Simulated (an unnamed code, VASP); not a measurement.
# Two plane-wave programs on TiB

```
Ti B
1.0
     0.00000    2.10100    2.10100
     2.10100    0.00000    2.10100
     2.10100    2.10100    0.00000
Ti B
1 1
Direct
  0.75000 0.75000 0.75000
  0.98738 0.00000 0.00000
```

Change from the starting cell: all B atoms moved +0.037 Å, as atom 2 towards its neighbour atom 2 (B) at 2.971 Å.

Alike in both runs: task single point; functional PBEsol; k mesh 20 × 20 × 20; occupations gaussian, width 0.15 eV; no spin polarisation.

|  | VASP | unnamed code |
| --- | --- | --- |
| version | VASP 6.6.1 | unnamed code |
| potentials or method | VASP PAW PBE potentials, release 64 (Ti_sv, B) | scalar-relativistic, plane waves, PAW |
| plane-wave cutoff (eV) | 500 | 420 |
| valence electrons in the cell | 15 | 15 |

```csv
,VASP,unnamed code,unnamed code less VASP
gap on the k mesh at the Fermi level (eV),none,none,-
rms of the force components (eV/Å),0.469,0.463,-0.0058
```

VASP's potentials were made for PBE, not for PBEsol. Atom by atom the forces differ by 0.006 eV/Å (rms over components). A gap of «none» marks a metal or a gap that the smearing closes.

Time and hardware:

|  | VASP | unnamed code |
| --- | --- | --- |
| wall time | not given | 81 s |
| run on | 1 core | 1 thread |
| processor | virtual AMD Turin | Arm Neoverse N1 |
| launch command | `mpirun -np 1 vasp_std > vasp.out` | `dft run input.yaml --threads 1 --pin off --max-ram 2560MiB --backend cpu --events-out ev --progress --plain --runs-dir out` |

Each run was timed once on a shared host, so it is rough. A time includes anything else that the run computed. The unnamed code was a development build. These times show the scale of the cost.
